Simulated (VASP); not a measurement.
# Te2Mo in VASP: single point with PBE+D3(BJ)

Aim: the single point of Te2Mo with PBE+D3(BJ).

Everything below comes from runs of VASP 6.6.1. Logs are shortened: lines on timing, memory, paths and dates and some standing lists are left out, and cuts for length are marked.

### Step 1. The cell of the first run

The cell holds a slab with vacuum, 3 atoms: a = 3.560 Å, b = 3.560 Å, c = 21.579 Å, α = 90.00°, β = 90.00°, γ = 120.00°.

### Step 2. Single point, PBE+D3(BJ)

The input, INCAR:

```
PREC = Accurate
ENCUT = 400
EDIFF = 1E-6
ISMEAR = 0
SIGMA = 0.05
LREAL = F
LASPH = T
NELM = 120
ALGO = Normal
ISIF = 2
LWAVE = F
LCHARG = F
LDIPOL = T
IDIPOL = 3
DIPOL = 0.5 0.5 0.500
GGA = PE
IVDW = 12
NBANDS = 20
GGA_COMPAT = F
NELMDL = -8
```

The input, KPOINTS:

```
regular mesh
0
Gamma
  12 12 1
```

The input, POSCAR:

```
Te2Mo
1.0
    3.5603917400      0.0000000000      0.0000000000
   -1.7801958700      3.0833896900      0.0000000000
    0.0000000000      0.0000000000     21.5794797849
Te Mo
2 1
Direct
    0.6666666700      0.3333333400      0.4170628806
    0.6666666700      0.3333333400      0.5829371194
    0.3333333300      0.6666666600      0.4999584000
```

Potentials or basis: VASP PAW PBE potentials, release 64 (Te, Mo_sv).

Run with:

```
$ cat potpaw_PBE.64/Te/POTCAR potpaw_PBE.64/Mo_sv/POTCAR > POTCAR
$ mpirun -np 1 vasp_std > vasp.out
```

OUTCAR:

```text
PREC = Accurate
   ENCUT = 400
   EDIFF = 1E-6
   ISMEAR = 0
   LREAL = F
   LASPH = T
   NELM = 120
   ISIF = 2
   GGA = PE
   IVDW = 12
   NELMDL = -8
 IVDW          = 12

 ion  position               nearest neighbor table
   1  0.667  0.333  0.417-   3 2.72   3 2.72   3 2.72   2 3.58
   2  0.667  0.333  0.583-   3 2.73   3 2.73   3 2.73   1 3.58
   3  0.333  0.667  0.500-   1 2.72   1 2.72   1 2.72   2 2.73   2 2.73   2 2.73

  LATTYP: Found a hexagonal cell.
 ALAT       =     3.5603917400
 C/A-ratio  =     6.0609846783

  Lattice vectors:

 A1 = (   3.5603917400,   0.0000000000,   0.0000000000)
 A2 = (  -1.7801958700,   3.0833896900,   0.0000000000)
 A3 = (   0.0000000000,   0.0000000000,  21.5794797849)

Analysis of symmetry for initial positions (statically):
=====================================================================
 Subroutine PRICEL returns:
 Original cell was already a primitive cell.

 Routine SETGRP: Setting up the symmetry group for a
 hexagonal supercell.

 Subroutine GETGRP returns: Found  6 space group operations
 (whereof  6 operations were pure point group operations)
 out of a pool of 24 trial point group operations.

The static configuration has the point symmetry C_3v.

Analysis of symmetry for dynamics (positions and initial velocities):
=====================================================================
 Subroutine PRICEL returns:
 Original cell was already a primitive cell.

 Routine SETGRP: Setting up the symmetry group for a
 hexagonal supercell.

 Subroutine GETGRP returns: Found  6 space group operations
 (whereof  6 operations were pure point group operations)
 out of a pool of 24 trial point group operations.

The dynamic configuration has the point symmetry C_3v.

 Subroutine INISYM returns: Found  6 space group operations
 (whereof  6 operations are pure point group operations),
 and found     1 'primitive' translations

----------------------------------------------------------------------------------------

                                     Primitive cell

  volume of cell :     236.9012

  direct lattice vectors                    reciprocal lattice vectors
     3.560391740  0.000000000  0.000000000     0.280867970  0.162159198  0.000000000
    -1.780195870  3.083389690  0.000000000     0.000000000  0.324318396  0.000000000
     0.000000000  0.000000000 21.579479785     0.000000000  0.000000000  0.046340320

  length of vectors
     3.560391740  3.560391736 21.579479785     0.324318396  0.324318396  0.046340320

  position of ions in fractional coordinates (direct lattice)
     0.666666670  0.333333340  0.417062881
     0.666666670  0.333333340  0.582937119
     0.333333330  0.666666660  0.499958400

  ion indices of the primitive-cell ions
   primitive index   ion index
                 1           1
                 2           2
                 3           3

----------------------------------------------------------------------------------------

 KPOINTS: regular mesh

Automatic generation of k-mesh.
 Grid dimensions read from file:
 generate k-points for:   12   12    1

 Generating k-lattice:

  Cartesian coordinates                     Fractional coordinates (reciprocal lattice)
     0.023405664  0.013513267  0.000000000     0.083333333  0.000000000  0.000000000
     0.000000000  0.027026533  0.000000000     0.000000000  0.083333333  0.000000000
     0.000000000  0.000000000  0.046340320     0.000000000  0.000000000  1.000000000

  Length of vectors
     0.027026533  0.027026533  0.046340320

  Shift w.r.t. Gamma in fractional coordinates (k-lattice)
     0.000000000  0.000000000  0.000000000

 Subroutine IBZKPT returns following result:
 ===========================================

 Found     19 irreducible k-points:

 Following reciprocal coordinates:
            Coordinates               Weight
  0.000000  0.000000  0.000000      1.000000
  0.083333  0.000000  0.000000      6.000000
  0.166667  0.000000  0.000000      6.000000
  0.250000  0.000000  0.000000      6.000000
  0.333333  0.000000  0.000000      6.000000
  0.416667  0.000000  0.000000      6.000000
[... 11 lines left out ...]
  0.333333  0.250000  0.000000     12.000000
  0.333333  0.333333  0.000000      2.000000
   k-points           NKPTS =     19   k-points in BZ     NKDIM =     19   number of bands    NBANDS=     20
   number of dos      NEDOS =    301   number of ions     NIONS =      3
   total plane-waves  NPLWV =  82944
   dimension x,y,z NGX =    24 NGY =   24 NGZ =  144
   dimension x,y,z NGXF=    48 NGYF=   48 NGZF=  288
   ions per type =               2   1
   NGX,Y,Z   is equivalent  to a cutoff of  11.21, 11.21, 11.09 a.u.
   NGXF,Y,Z  is equivalent  to a cutoff of  22.41, 22.41, 22.19 a.u.
 SYSTEM =  unknown system
   PREC   = accura    normal or accurate (medium, high low for compatibility)
   ISTART =      0    job   : 0-new  1-cont  2-samecut
   ICHARG =      2    charge: 1-file 2-atom 10-const
   ISPIN  =      1    spin polarized calculation?
   LNONCOLLINEAR =      F non collinear calculations
   LSORBIT =      F    spin-orbit coupling
   LASPH  =      T    aspherical Exc in radial PAW
   ENCUT  =  400.0 eV  29.40 Ry    5.42 a.u.   5.81  5.81 35.19*2*pi/ulx,y,z
   NELM   =    120;   NELMIN=  2; NELMDL= -8     # of ELM steps
   EDIFF  = 0.1E-05   stopping-criterion for ELM
   LREAL  =      F    real-space projection
   EDIFFG = 0.1E-04   stopping-criterion for IOM
   NSW    =      0    number of steps for IOM
   IBRION =     -1    ionic relax: 0-MD 1-quasi-New 2-CG
   NFREE  =      0    steps in history (QN), initial steepest desc. (CG)
   ISIF   =      2    stress and relaxation
   ISYM   =      2    0-nonsym 1-usesym 2-fastsym
   POTIM  = 0.5000    time-step for ionic-motion
   TEBEG  =    0.0;   TEEND  =   0.0 temperature during run
   PSTRESS=    0.0 pullay stress
   NELECT =      26.0000    total number of electrons
   NUPDOWN=      -1.0000    fix difference up-down
   EMIN   =  10.00;   EMAX   =-10.00  energy-range for DOS
   EFERMI =   0.00;   METHOD = LEGACY
   ISMEAR =     0;   SIGMA  =   0.05  broadening in eV -4-tet -1-fermi 0-gaus
   EFERMI_NEDOS =   21; number of points for ismear=-14 and -15
   IALGO  =     38    algorithm
   IMIX   =      4    mixing-type and parameters
     AMIX     =   0.40;   BMIX     =  1.00
     AMIX_MAG =   1.60;   BMIX_MAG =  1.00
  volume/ion in A,a.u.               =      78.97       532.90
  Fermi-wavevector in a.u.,A,eV,Ry     =   0.783809  1.481184  8.358827  0.614356
  Thomas-Fermi vector in A             =   1.887813
   LORBIT       =      0    0 simple, 1 ext, 2 COOP (PROOUT), +10 PAW based schemes
   GGA     = PE    functional components
   LHFCALC =     F    Hartree Fock is set to
   AEXX    =    0.0000 exact exchange contribution
   IVDW    =    12    specifies the selected vdW correction
   LEPSILON=     F    determine dielectric tensor
   LRPA    =     F    only Hartree local field effects (RPA)
 non-spin polarized calculation
 Gauss-broadening in eV      SIGMA  =   0.05
  energy-cutoff  :      400.00
  volume of cell :      236.90
 maximum number of plane-waves:      4328
 NGX is ok and might be reduce to    24
   NGX = 11   NGY = 11   NGZ = 71

 dipolmoment           0.000000      0.000000      0.000000 electrons x Angstroem

 number of electron      26.0000000 magnetization

 dipolmoment           0.000000      0.000000     -0.000148 electrons x Angstroem

 Free energy of the ion-electron system (eV)
  ---------------------------------------------------
  ext. energy  EPLUGINS =         0.00000000
  ---------------------------------------------------
  free energy    TOTEN  =       -18.01864087 eV

  energy without entropy =      -18.01864087  energy(sigma->0) =      -18.01864087

 E-fermi :  -0.5188     XC(G=0):  -3.8705

 val. band max:       -0.8437290872   @ k =   0.3333   0.3333   0.0000
 cond. band min:       0.2039969181   @ k =   0.3333   0.3333   0.0000
 fundamental gap:      1.0477260053
 Fermi energy:        -0.5187610282

 k-point     1 :       0.0000    0.0000    0.0000
  band No.  band energies     occupation
      1     -61.5059      2.00000
      2     -35.6535      2.00000
      3     -35.5602      2.00000
      4     -35.5602      2.00000
      5     -13.3788      2.00000
      6     -12.3953      2.00000
[... 12 lines left out ...]
     19       3.7026      0.00000
     20       4.3247      0.00000

 k-point     2 :       0.0833    0.0000    0.0000
  band No.  band energies     occupation
      1     -61.5054      2.00000
      2     -35.6517      2.00000
      3     -35.5679      2.00000
      4     -35.5619      2.00000
      5     -13.2856      2.00000
      6     -12.3317      2.00000
[... 12 lines left out ...]
     19       3.8183      0.00000
     20       4.4596      0.00000

 k-point     3 :       0.1667    0.0000    0.0000
  band No.  band energies     occupation
      1     -61.5039      2.00000
      2     -35.6471      2.00000
      3     -35.5889      2.00000
      4     -35.5669      2.00000
      5     -13.0153      2.00000
      6     -12.1473      2.00000
[... 12 lines left out ...]
     19       4.1502      0.00000
     20       4.7826      0.00000

 k-point     4 :       0.2500    0.0000    0.0000
  band No.  band energies     occupation
      1     -61.5018      2.00000
      2     -35.6406      2.00000
      3     -35.6175      2.00000
      4     -35.5735      2.00000
      5     -12.5991      2.00000
      6     -11.8657      2.00000
[... 12 lines left out ...]
     19       4.6683      0.00000
     20       5.2730      0.00000

 k-point     5 :       0.3333    0.0000    0.0000
  band No.  band energies     occupation
      1     -61.4997      2.00000
      2     -35.6460      2.00000
      3     -35.6343      2.00000
      4     -35.5802      2.00000
      5     -12.1033      2.00000
      6     -11.5369      2.00000
[... 12 lines left out ...]
     19       5.0161      0.00000
     20       5.2040      0.00000

 k-point     6 :       0.4167    0.0000    0.0000
  band No.  band energies     occupation
      1     -61.4982      2.00000
      2     -35.6668      2.00000
      3     -35.6296      2.00000
      4     -35.5852      2.00000
      5     -11.6583      2.00000
      6     -11.2527      2.00000
[... 12 lines left out ...]
     19       5.1555      0.00000
     20       5.4487      0.00000

 k-point     7 :       0.5000    0.0000    0.0000
  band No.  band energies     occupation
      1     -61.4977      2.00000
      2     -35.6743      2.00000
      3     -35.6279      2.00000
      4     -35.5870      2.00000
      5     -11.4681      2.00000
      6     -11.1358      2.00000
[... 12 lines left out ...]
     19       5.1304      0.00000
     20       5.7348      0.00000
[... 162 lines left out ...]
 k-point    15 :       0.3333    0.1667    0.0000
  band No.  band energies     occupation
      1     -61.4977      2.00000
      2     -35.6601      2.00000
      3     -35.6279      2.00000
      4     -35.6012      2.00000
      5     -11.5098      2.00000
      6     -11.1456      2.00000
[... 12 lines left out ...]
     19       5.9677      0.00000
     20       5.9852      0.00000

 k-point    16 :       0.4167    0.1667    0.0000
  band No.  band energies     occupation
      1     -61.4972      2.00000
      2     -35.6649      2.00000
      3     -35.6264      2.00000
      4     -35.6043      2.00000
      5     -11.3424      2.00000
      6     -11.0400      2.00000
[... 12 lines left out ...]
     19       6.0697      0.00000
     20       6.1861      0.00000

 k-point    17 :       0.2500    0.2500    0.0000
  band No.  band energies     occupation
      1     -61.4977      2.00000
      2     -35.6534      2.00000
      3     -35.6279      2.00000
      4     -35.6080      2.00000
      5     -11.5233      2.00000
      6     -11.1489      2.00000
[... 12 lines left out ...]
     19       5.5188      0.00000
     20       6.0423      0.00000

 k-point    18 :       0.3333    0.2500    0.0000
  band No.  band energies     occupation
      1     -61.4969      2.00000
      2     -35.6550      2.00000
      3     -35.6255      2.00000
      4     -35.6191      2.00000
      5     -11.2696      2.00000
      6     -10.9828      2.00000
[... 12 lines left out ...]
     19       5.1114      0.00000
     20       6.2939      0.00000

 k-point    19 :       0.3333    0.3333    0.0000
  band No.  band energies     occupation
      1     -61.4966      2.00000
      2     -35.6472      2.00000
      3     -35.6314      2.00000
      4     -35.6247      2.00000
      5     -11.1786      2.00000
      6     -10.9198      2.00000
[... 12 lines left out ...]
     19       4.3580      0.00000
     20       6.5253      0.00000

------------------------ aborting loop because EDIFF is reached ----------------------------------------

 vacuum level on the upper side and lower side of the slab       (xc-potential included)        -0.120        -0.117

 Edisp (eV)   -1.17234

 E8    (eV) :    -0.5708

  FORCE on cell =-STRESS in cart. coord.  units (eV):
  Direction    XX          YY          ZZ          XY          YZ          ZX
  --------------------------------------------------------------------------------------
  -------------------------------------------------------------------------------------
  Total      -1.10237    -1.10237     0.24354    -0.00000     0.00000    -0.00000
  in kB      -7.45537    -7.45537     1.64706    -0.00000     0.00000    -0.00000
  external pressure =       -4.42 kB  Pullay stress =        0.00 kB

 VOLUME and BASIS-vectors are now :
 -----------------------------------------------------------------------------
  energy-cutoff  :      400.00
  volume of cell :      236.90
      direct lattice vectors                 reciprocal lattice vectors
     3.560391740  0.000000000  0.000000000     0.280867970  0.162159198  0.000000000
    -1.780195870  3.083389690  0.000000000     0.000000000  0.324318396  0.000000000
     0.000000000  0.000000000 21.579479785     0.000000000  0.000000000  0.046340320

 POSITION                                       TOTAL-FORCE (eV/Angst)
 -----------------------------------------------------------------------------------
      1.78020      1.02780      9.00000        -0.000000     -0.000000     -0.110996
      1.78020      1.02780     12.57948        -0.000000     -0.000000      0.091418
      0.00000      2.05559     10.78884         0.000000      0.000000      0.019579
 -----------------------------------------------------------------------------------
    total drift:                                0.000000      0.000030      0.000057

  FREE ENERGIE OF THE ION-ELECTRON SYSTEM (eV)
  ---------------------------------------------------
  free  energy   TOTEN  =       -19.1909807156 eV

  energy  without entropy=      -19.1909807156  energy(sigma->0) =      -19.19098072

 vacuum level on the upper side and lower side of the slab         3.954         3.957
```

Run time: 72 s. Hardware: 1 thread of Intel Xeon 8481C, shared host; peak memory 0.29 GiB.

Results:

- Free energy: -19.1910 eV
- Largest force: 0.111 eV/Å
- Band gap on the k mesh: 1.05 eV
- Dispersion energy per atom: -0.391 eV

Forces in eV/Å, atoms in the order of the input:
```
Te   0.000  0.000 -0.111
Te   0.000  0.000  0.091
Mo   0.000  0.000  0.020
```

Levels at points of the mesh, in eV from the valence-band top:
| k point | band 11 | band 12 | band 13 | band 14 | band 15 | band 16 |
| --- | --- | --- | --- | --- | --- | --- |
| (0.00, 0.00, 0.00) | -0.91 | -0.91 | -0.38 | 3.06 | 3.06 | 3.36 |
| (0.50, 0.00, 0.00) | -1.55 | -0.71 | -0.35 | 1.39 | 1.74 | 3.32 |

Caveat: spin-orbit coupling is left out, which moves the levels of the heavy elements.
